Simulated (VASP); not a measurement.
Wanted: the native input for a VASP 6.6.1 run.

```yaml
Task: single point
Functional: revPBE
Potentials_or_basis: VASP PAW PBE potentials, release 64 (Cr_pv)
Cutoff: 520 eV
k_mesh: 10 × 10 × 15
Occupations: fermi-dirac, width 0.1 eV
Spin: no spin polarisation
Dipole_correction: no
Further_INCAR_settings: ALGO = Normal; EDIFF = 1e-06; NBANDS = 25
```

The structure of Cr lies in POSCAR:

```
Cr
1.0
    4.0764387687      0.0000000000      0.0000000000
   -2.0382193843      3.5302995306      0.0000000000
    0.0000000000      0.0000000000      2.2079866997
Cr
3
Direct
    0.0000000000      1.0000000000      0.0000000000
    0.3333333333      0.6666666667      0.5000000000
    0.6666666667      0.3333333333      0.5000000000
```

This isn't the form of Cr at room conditions, which is bcc.

These files were run (other wordings do the same):

INCAR

```
ALGO     = Normal         # electronic algorithm
EDIFF    = 1E-6           # SCF threshold, eV
ENCUT    = 520            # plane-wave cutoff, eV
GGA      = RE             # functional
ISIF     = 2              # what is computed and relaxed
ISMEAR   = -1             # smearing method
LASPH    = True           # aspherical terms in the spheres
LCHARG   = True           # write CHGCAR
LELF     = True           # ELF
LREAL    = False          # projectors in reciprocal space
LVHAR    = True         
LWAVE    = False          # write WAVECAR
NBANDS   = 25             # bands
NELM     = 100            # most SCF steps
PREC     = Accurate       # precision mode
SIGMA    = 0.1            # smearing width, eV
```

KPOINTS

```
k-points
0
Gamma
  10 10 15
```

Potentials or basis: VASP PAW PBE potentials, release 64 (Cr_pv).

The run is started by

```console
$ cat potpaw_PBE.64/Cr_pv/POTCAR > POTCAR
$ mpirun -np 1 vasp_std > vasp.out
```

Results of the run:

```json
{
 "Pressure": "37.5 GPa",
 "Band gap on the k mesh": "zero (bands 18 and 19 overlap by 1.06 eV)"
}
```

Caveat: the cell stands under pressure; the PAW data sets were made with another functional, which shifts forces and pressure a little; the run has no spin polarisation.

Wall time 39 s on 1 thread of Intel(R) Xeon(R) 6975P-C (Granite Rapids) (shared host), peak memory 0.18 GiB.
